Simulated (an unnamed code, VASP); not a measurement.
## One calculation of HfO2, two programs

```
Hf O
1.0
    -3.57682    0.00000    0.00000
     0.00000   -3.57682    0.00000
     0.00000    0.00000   10.10535
Hf O
4 8
Cartesian
  -1.7884 -1.7884 9.8950
  -1.7884 -1.7884 4.6923
  -3.5768 -3.5768 7.2936
  -3.5768 -3.5768 2.0910
  -3.5768 -1.7884 0.5102
  -3.5768 -1.7884 5.7129
  -1.7884 0.0000 1.0704
  -1.7884 0.0000 6.2731
  -1.7884 -3.5768 8.8744
  -1.7884 -3.5768 3.6717
  0.0000 -1.7884 8.3142
  0.0000 -1.7884 3.1115
```

Alike in both runs: task single point; functional r2SCAN; k mesh 6 × 6 × 3; occupations gaussian, width 0.05 eV; no spin polarisation.

```csv
,VASP,unnamed code
version,VASP 6.6.1,unnamed code
potentials or method,"VASP PAW PBE potentials, release 64 (Hf_pv, O)","scalar-relativistic, plane waves, PAW"
plane-wave cutoff (eV),520,500
valence electrons in the cell,88,152
```

```csv
,VASP,unnamed code,unnamed code less VASP
gap on the k mesh at the Fermi level (eV),4.12,4.16,+0.036
least direct gap on the mesh (eV),4.12,4.16,+0.036
pressure (GPa),6.1,9.8,+3.71
"traceless stress, the component that is largest in VASP (GPa)",-7.53,-7.33,+0.199
rms of the force components (eV/Å),1.381,1.385,+0.0036
```

VASP's potentials were made for PBE, not for r2SCAN. Atom by atom the forces differ by 0.028 eV/Å (rms over components). VASP's potentials hold 88 valence electrons a cell and the unnamed code's 152, so a difference there can come from the potentials and not from the codes.

Neither program's run includes spin-orbit coupling.

Cost of the runs:

|  | VASP | unnamed code |
| --- | --- | --- |
| wall time | not given | 36 s |
| run on | 1 core | 2 threads |
| processor | AMD EPYC 9755 | virtual AMD Turin (Zen 5) |
| launch command | `mpirun -np 1 vasp_std > vasp.out` | `dft run input.yaml --threads 2 --pin off --max-ram 5120MiB --backend cpu --events-out ev --progress --plain --runs-dir out` |

Each run was timed once on a host shared with other jobs, which can slow it. A time includes anything else that the run computed. The unnamed code was a development build.
